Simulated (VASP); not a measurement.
**SnO2: single point with PBE+D3(BJ)**

SnO2, a slab with vacuum:

```
Sn O
1.0
     3.08991    0.00000    0.00000
    -1.54495    2.67594    0.00000
     0.00000    0.00000   22.42146
Sn O
2 4
Direct
  0.00000 0.00000 0.25558
  0.83333 0.33333 0.47549
  0.33333 0.66667 0.31045
  0.33333 0.66667 0.20070
  0.50000 0.66667 0.53036
  0.50000 0.66667 0.42061
```

This cell differs from its parent crystal: layers slid over each other.

```yaml
Program: VASP 6.6.1
Task: single point
Functional: PBE
Dispersion: D3(BJ)
Potentials_or_basis: VASP PAW PBE potentials, release 64 (Sn_d, O)
Cutoff: 520 eV
k_mesh: 9 × 9 × 1
Occupations: gaussian, width 0.05 eV
Spin: no spin polarisation
Dipole_correction: yes
Further_INCAR_settings: ALGO = Normal; EDIFF = 1e-06; NBANDS = 35; NELMDL = -8
```

The largest force is 0.308 eV/Å. The band gap on the k mesh is 0.07 eV (least direct gap 0.74 eV) and the dispersion energy per atom is -0.155 eV.

Forces in eV/Å, atoms in the order of the input:
```
Sn  -0.002 -0.003 -0.122
Sn   0.002  0.003  0.122
O   -0.156  0.000 -0.265
O    0.018  0.000 -0.044
O   -0.018  0.000  0.044
O    0.156  0.000  0.265
```

Levels at points of the mesh, in eV from the valence-band top:
| k point | band 22 | band 23 | band 24 | band 25 | band 26 | band 27 | band 28 | band 29 | band 30 | band 31 |
| --- | --- | --- | --- | --- | --- | --- | --- | --- | --- | --- |
| (0.00, 0.00, 0.00) | -1.25 | -1.24 | -1.19 | -1.18 | -0.67 | 0.07 | 0.72 | 5.19 | 5.65 | 7.84 |

Run time: 9.3 min on 1 thread of Oxide Virtual Turin-like Processor, on a shared host, peak memory 0.39 GiB.

Caveat: the cell differs from its parent crystal (layers slid over each other); semilocal functionals underestimate gaps, and a narrow one can read as zero; spin-orbit coupling is left out, which moves the levels of the heavy elements.
